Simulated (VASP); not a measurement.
# LaAgS2 (P1) in VASP: notebook

Runs on LaAgS2. Level: PBEsol. Tasks: single point.

All numbers are computed with VASP 6.6.1; they aren't measurements. Logs are shortened: lines on timing, memory, paths and dates and some standing lists are left out, and cuts for length are marked.

### Step 1. The cell of the first run

The typed cell holds 16 atoms: a = 8.260 Å, b = 8.260 Å, c = 5.605 Å, α = 90.00°, β = 90.00°, γ = 90.00°.

### Step 2. Single point, PBEsol

Contents of INCAR:

```
ALGO     = Normal         # electronic algorithm
EDIFF    = 1E-6           # SCF threshold, eV
ENCUT    = 520            # plane-wave cutoff, eV
GGA      = PS             # functional
ISIF     = 2              # what is computed and relaxed
ISMEAR   = -1             # smearing method
LASPH    = T              # aspherical terms in the spheres
LCHARG   = F              # write CHGCAR
LREAL    = Auto         
LWAVE    = F              # write WAVECAR
NBANDS   = 82             # bands
NELM     = 80             # most SCF steps
PREC     = Accurate       # precision mode
SIGMA    = 0.086          # smearing width, eV
```

Contents of KPOINTS:

```
k-points
0
Gamma
  2 2 2
```

Contents of POSCAR:

```
LaAgS2
1.0
    8.2600434278      0.0000000000      0.0000000000
    0.0000000000      8.2600434278      0.0000000000
    0.0000000000      0.0000000000      5.6048983143
Ag S La
4 8 4
Direct
   -0.0053640154     -0.0067404004     -0.0107336470
    0.0126512652      0.4921962016      0.0126284182
    0.4983380579      0.0068986320     -0.0061754912
    0.4950207630      0.5038628473     -0.0102885007
   -0.0143045253     -0.0163890179      0.5056082807
    0.2592864092      0.2264409402      0.0221358164
    0.0152947138      0.5095634226      0.4900570619
    0.2581453740      0.7461609680     -0.0067854933
    0.4938152003     -0.0207423849      0.5286028102
    0.7655871371      0.2416631362     -0.0149251593
    0.4975266820      0.4988373289      0.5026635350
    0.7440056525      0.7623533768      0.0001909044
    0.2432053799      0.2553423621      0.4986782709
    0.2514914138      0.7500518677      0.5061281831
    0.7558259293      0.2491195135      0.4904774085
    0.7445078290      0.7604515709      0.5096720475
```

Potentials or basis: VASP PAW PBE potentials, release 64 (Ag, S, La).

The run is started by

```bash
$ cat potpaw_PBE.64/Ag/POTCAR potpaw_PBE.64/S/POTCAR potpaw_PBE.64/La/POTCAR > POTCAR
$ mpirun -np 1 vasp_std > vasp.out
```

OUTCAR:

```text
EDIFF = 1E-6
   ENCUT = 520
   GGA = PS
   ISIF = 2
   ISMEAR = -1
   LASPH = T
   LREAL = Auto
   NELM = 80
   PREC = Accurate

 ion  position               nearest neighbor table
   1  0.995  0.993  0.989-   5 2.71  10 2.79  12 2.82   5 2.90   6 2.92   8 2.98
   2  0.013  0.492  0.013-   7 2.68  10 2.91   8 2.92   7 2.93   6 3.00  12 3.15
   3  0.498  0.007  0.994-   9 2.62   6 2.69  12 2.86   8 2.93  10 2.94   9 3.01
   4  0.495  0.504  0.990-  11 2.73   8 2.80  11 2.88  12 2.97   6 3.01  10 3.11
   5  0.986  0.984  0.506-   1 2.71  16 2.71   1 2.90  15 2.90  14 2.92  13 3.09
   6  0.259  0.226  0.022-  13 2.68   3 2.69   1 2.92  13 2.95   2 3.00   4 3.01
[... 8 lines left out ...]
  15  0.756  0.249  0.490-  10 2.77  10 2.83   5 2.90  11 2.97   7 3.04   9 3.11
  16  0.745  0.760  0.510-   5 2.71  12 2.75   9 2.75  12 2.86  11 2.97   7 3.05

  LATTYP: Found a simple tetragonal cell.
 ALAT       =     8.2600434278
 C/A-ratio  =     0.6785555504

  Lattice vectors:

 A1 = (   8.2600434278,   0.0000000000,   0.0000000000)
 A2 = (   0.0000000000,   8.2600434278,   0.0000000000)
 A3 = (   0.0000000000,   0.0000000000,   5.6048983143)

Analysis of symmetry for initial positions (statically):
=====================================================================
 Subroutine PRICEL returns:
 Original cell was already a primitive cell.

 Routine SETGRP: Setting up the symmetry group for a
 simple tetragonal supercell.

 Subroutine GETGRP returns: Found  1 space group operations
 (whereof  1 operations were pure point group operations)
 out of a pool of 16 trial point group operations.

The static configuration has the point symmetry C_1 .

Analysis of symmetry for dynamics (positions and initial velocities):
=====================================================================
 Subroutine PRICEL returns:
 Original cell was already a primitive cell.

 Routine SETGRP: Setting up the symmetry group for a
 simple tetragonal supercell.

 Subroutine GETGRP returns: Found  1 space group operations
 (whereof  1 operations were pure point group operations)
 out of a pool of 16 trial point group operations.

The dynamic configuration has the point symmetry C_1 .

 Subroutine INISYM returns: Found  1 space group operations
 (whereof  1 operations are pure point group operations),
 and found     1 'primitive' translations

----------------------------------------------------------------------------------------

                                     Primitive cell

  volume of cell :     382.4128

  direct lattice vectors                    reciprocal lattice vectors
     8.260043428  0.000000000  0.000000000     0.121064739  0.000000000  0.000000000
     0.000000000  8.260043428  0.000000000     0.000000000  0.121064739  0.000000000
     0.000000000  0.000000000  5.604898314     0.000000000  0.000000000  0.178415369

  length of vectors
     8.260043428  8.260043428  5.604898314     0.121064739  0.121064739  0.178415369

  position of ions in fractional coordinates (direct lattice)
     0.994635985  0.993259600  0.989266353
     0.012651265  0.492196202  0.012628418
     0.498338058  0.006898632  0.993824509
     0.495020763  0.503862847  0.989711499
     0.985695475  0.983610982  0.505608281
     0.259286409  0.226440940  0.022135816
[... 8 lines left out ...]
     0.755825929  0.249119513  0.490477408
     0.744507829  0.760451571  0.509672047

  ion indices of the primitive-cell ions
   primitive index   ion index
                 1           1
                 2           2
                 3           3
                 4           4
                 5           5
                 6           6
[... 8 lines left out ...]
                15          15
                16          16

----------------------------------------------------------------------------------------

 KPOINTS: k-points

Automatic generation of k-mesh.
 Grid dimensions read from file:
 generate k-points for:    2    2    2

 Generating k-lattice:

  Cartesian coordinates                     Fractional coordinates (reciprocal lattice)
     0.060532369  0.000000000  0.000000000     0.500000000  0.000000000  0.000000000
     0.000000000  0.060532369  0.000000000     0.000000000  0.500000000  0.000000000
     0.000000000  0.000000000  0.089207684     0.000000000  0.000000000  0.500000000

  Length of vectors
     0.060532369  0.060532369  0.089207684

  Shift w.r.t. Gamma in fractional coordinates (k-lattice)
     0.000000000  0.000000000  0.000000000

 Subroutine IBZKPT returns following result:
 ===========================================

 Found      8 irreducible k-points:

 Following reciprocal coordinates:
            Coordinates               Weight
  0.000000  0.000000  0.000000      1.000000
  0.500000  0.000000  0.000000      1.000000
  0.000000  0.500000  0.000000      1.000000
  0.500000  0.500000  0.000000      1.000000
  0.000000  0.000000  0.500000      1.000000
  0.500000  0.000000  0.500000      1.000000
  0.000000  0.500000  0.500000      1.000000
  0.500000  0.500000  0.500000      1.000000
   k-points           NKPTS =      8   k-points in BZ     NKDIM =      8   number of bands    NBANDS=     82
   number of dos      NEDOS =    301   number of ions     NIONS =     16
   total plane-waves  NPLWV = 172032
   dimension x,y,z NGX =    64 NGY =   64 NGZ =   42
   dimension x,y,z NGXF=   128 NGYF=  128 NGZF=   84
   ions per type =               4   8   4
   NGX,Y,Z   is equivalent  to a cutoff of  12.88, 12.88, 12.46 a.u.
   NGXF,Y,Z  is equivalent  to a cutoff of  25.76, 25.76, 24.92 a.u.
 SYSTEM =  unknown system
   PREC   = accura    normal or accurate (medium, high low for compatibility)
   ISTART =      0    job   : 0-new  1-cont  2-samecut
   ICHARG =      2    charge: 1-file 2-atom 10-const
   ISPIN  =      1    spin polarized calculation?
   LNONCOLLINEAR =      F non collinear calculations
   LSORBIT =      F    spin-orbit coupling
   LASPH  =      T    aspherical Exc in radial PAW
   ENCUT  =  520.0 eV  38.22 Ry    6.18 a.u.  15.36 15.36 10.42*2*pi/ulx,y,z
   NELM   =     80;   NELMIN=  2; NELMDL= -5     # of ELM steps
   EDIFF  = 0.1E-05   stopping-criterion for ELM
   LREAL  =      T    real-space projection
   EDIFFG = 0.1E-04   stopping-criterion for IOM
   NSW    =      0    number of steps for IOM
   IBRION =     -1    ionic relax: 0-MD 1-quasi-New 2-CG
   NFREE  =      0    steps in history (QN), initial steepest desc. (CG)
   ISIF   =      2    stress and relaxation
   ISYM   =      2    0-nonsym 1-usesym 2-fastsym
   POTIM  = 0.5000    time-step for ionic-motion
   TEBEG  =    0.0;   TEEND  =   0.0 temperature during run
   PSTRESS=    0.0 pullay stress
   NELECT =     136.0000    total number of electrons
   NUPDOWN=      -1.0000    fix difference up-down
   EMIN   =  10.00;   EMAX   =-10.00  energy-range for DOS
   EFERMI =   0.00;   METHOD = LEGACY
   ISMEAR =    -1;   SIGMA  =   0.09  broadening in eV -4-tet -1-fermi 0-gaus
   EFERMI_NEDOS =   21; number of points for ismear=-14 and -15
   IALGO  =     38    algorithm
   IMIX   =      4    mixing-type and parameters
     AMIX     =   0.40;   BMIX     =  1.00
     AMIX_MAG =   1.60;   BMIX_MAG =  1.00
  volume/ion in A,a.u.               =      23.90       161.29
  Fermi-wavevector in a.u.,A,eV,Ry     =   1.159873  2.191842 18.303982  1.345305
  Thomas-Fermi vector in A             =   2.296461
   LORBIT       =      0    0 simple, 1 ext, 2 COOP (PROOUT), +10 PAW based schemes
   GGA     = PS    functional components
   LHFCALC =     F    Hartree Fock is set to
   AEXX    =    0.0000 exact exchange contribution
   IVDW    =     0    specifies the selected vdW correction
   LEPSILON=     F    determine dielectric tensor
   LRPA    =     F    only Hartree local field effects (RPA)
 non-spin polarized calculation
  energy-cutoff  :      520.00
  volume of cell :      382.41
 maximum number of plane-waves:     10350
 NGX is ok and might be reduce to    64
   NGX = 31   NGY = 31   NGZ = 21

 number of electron     135.9999995 magnetization

 Free energy of the ion-electron system (eV)
  ---------------------------------------------------
  ext. energy  EPLUGINS =         0.00000000
  ---------------------------------------------------
  free energy    TOTEN  =       -89.02248395 eV

  energy without entropy =      -88.91656724  energy(sigma->0) =      -88.96952559

 E-fermi :   6.1775     XC(G=0): -10.0780

 val. band max:        6.1318022260   @ k =   0.0000   0.0000   0.5000
 cond. band min:       6.7317159363   @ k =   0.0000   0.0000   0.0000
 fundamental gap:      0.5999137104
 Fermi energy:         6.1774910894

 k-point     1 :       0.0000    0.0000    0.0000
  band No.  band energies     occupation
      1     -26.5280      2.00000
      2     -26.4231      2.00000
      3     -26.0701      2.00000
      4     -26.0322      2.00000
      5     -10.7950      2.00000
      6     -10.7772      2.00000
[... 72 lines left out ...]
     79       8.4152      0.00000
     80       8.4971      0.00000

 k-point     2 :       0.5000    0.0000    0.0000
  band No.  band energies     occupation
      1     -26.5266      2.00000
      2     -26.4245      2.00000
      3     -26.0639      2.00000
      4     -26.0384      2.00000
      5     -10.6424      2.00000
      6     -10.6218      2.00000
[... 72 lines left out ...]
     79       8.3449      0.00000
     80       8.3650      0.00000
[... 413 lines left out ...]
     79       8.4312      0.00000
     80       8.4489      0.00000

 k-point     8 :       0.5000    0.5000    0.5000
  band No.  band energies     occupation
      1     -26.5250      2.00000
      2     -26.4228      2.00000
      3     -26.0629      2.00000
      4     -26.0374      2.00000
      5     -10.5590      2.00000
      6     -10.5173      2.00000
[... 72 lines left out ...]
     79       8.4050      0.00000
     80       8.4087      0.00000
 [bands above 80 left out]

------------------------ aborting loop because EDIFF is reached ----------------------------------------

  FORCE on cell =-STRESS in cart. coord.  units (eV):
  Direction    XX          YY          ZZ          XY          YZ          ZX
  --------------------------------------------------------------------------------------
  -------------------------------------------------------------------------------------
  Total       -5.2317645     -5.5579985     -6.2643806      0.6195029      0.2977999      0.0255181
  in kB      -21.9192842    -23.2860920    -26.2455887      2.5955031      1.2476785      0.1069120
  external PRESSURE =     -23.8169883 kB  Pullay stress =       0.0000000 kB

 VOLUME and BASIS-vectors are now :
 -----------------------------------------------------------------------------
  energy-cutoff  :      520.00
  volume of cell :      382.41
      direct lattice vectors                 reciprocal lattice vectors
     8.260043428  0.000000000  0.000000000     0.121064739  0.000000000  0.000000000
     0.000000000  8.260043428  0.000000000     0.000000000  0.121064739  0.000000000
     0.000000000  0.000000000  5.604898314     0.000000000  0.000000000  0.178415369

 POSITION                                       TOTAL-FORCE (eV/Angst)
 -----------------------------------------------------------------------------------
      8.21574      8.20437      5.54474        -0.056571     -0.032976      0.032298
      0.10450      4.06556      0.07078         0.019160      0.032554     -0.022769
      4.11629      0.05698      5.57029         0.078097     -0.122751      0.098741
      4.08889      4.16193      5.54723        -0.043569      0.150975      0.015168
      8.14189      8.12467      2.83388         0.899493      1.042295     -0.119036
      2.14172      1.87041      0.12407         0.084163     -0.156108     -0.703646
[... 8 lines left out ...]
      6.24315      2.05774      2.74908        -0.449815      0.130895     -0.146971
      6.14967      6.28136      2.85666        -0.019560     -1.123062     -0.222039
 -----------------------------------------------------------------------------------
    total drift:                                0.004389     -0.001991      0.001384

  FREE ENERGIE OF THE ION-ELECTRON SYSTEM (eV)
  ---------------------------------------------------
  free  energy   TOTEN  =       -89.0224839495 eV

  energy  without entropy=      -88.9165672384  energy(sigma->0) =      -88.96952559
```

It took 6.4 min on 1 thread of Intel Xeon 6975P-C (Granite Rapids), shared host; peak memory 0.49 GiB.

Results:

| Property | Result |
| --- | --- |
| Free energy | -89.0225 eV |
| Pressure | -2.4 GPa |
| Largest force | 1.565 eV/Å |
| Band gap on the k mesh | zero (bands 68 and 69 overlap by 0.04 eV) |

Forces in eV/Å, atoms in the order of the input:
```
Ag  -0.057 -0.033  0.032
Ag   0.019  0.033 -0.023
Ag   0.078 -0.123  0.099
Ag  -0.044  0.151  0.015
S    0.899  1.042 -0.119
S    0.084 -0.156 -0.704
S   -0.947 -0.561  0.105
S   -0.141 -0.288  0.469
S    0.227  1.505 -0.364
S    0.151  0.198  0.305
S    0.192 -0.250 -0.047
S   -0.036 -0.129  0.362
La   0.273 -0.326  0.598
La  -0.231 -0.070 -0.359
La  -0.450  0.131 -0.147
La  -0.020 -1.123 -0.222
```

Levels at points of the mesh, in eV from the Fermi level:
| k point | band 65 | band 66 | band 67 | band 68 | band 69 | band 70 | band 71 | band 72 |
| --- | --- | --- | --- | --- | --- | --- | --- | --- |
| (0.00, 0.00, 0.00) | -1.14 | -1.12 | -0.20 | -0.17 | -0.09 | 0.55 | 0.99 | 1.15 |
| (0.50, 0.00, 0.00) | -1.16 | -1.14 | -0.85 | -0.80 | 0.84 | 0.94 | 1.57 | 1.65 |
| (0.00, 0.50, 0.00) | -1.17 | -1.13 | -0.99 | -0.68 | 0.82 | 1.02 | 1.58 | 1.68 |
| (0.50, 0.50, 0.00) | -1.40 | -1.37 | -1.16 | -1.14 | 1.44 | 1.53 | 1.62 | 1.65 |
| (0.00, 0.00, 0.50) | -0.34 | -0.32 | -0.20 | -0.05 | -0.05 | 1.77 | 1.82 | 1.97 |
| (0.50, 0.00, 0.50) | -0.90 | -0.84 | -0.53 | -0.46 | 0.82 | 0.91 | 2.01 | 2.08 |
| (0.00, 0.50, 0.50) | -0.87 | -0.67 | -0.67 | -0.45 | 0.79 | 1.00 | 1.90 | 2.03 |
| (0.50, 0.50, 0.50) | -0.19 | -0.14 | -0.13 | -0.10 | 1.43 | 1.60 | 1.65 | 1.69 |

Caveat: the k points lie up to 0.56 Å⁻¹ apart; the atoms stand as in a frame of molecular dynamics; semilocal functionals underestimate gaps, and a narrow one can read as zero; the PAW data sets were made with another functional, which shifts forces and pressure a little; spin-orbit coupling is left out, which moves the levels of the heavy elements.

(Part 1 of 2 ends here.)

The gap in the log of VASP goes by the Fermi energy; the results here count the filled bands.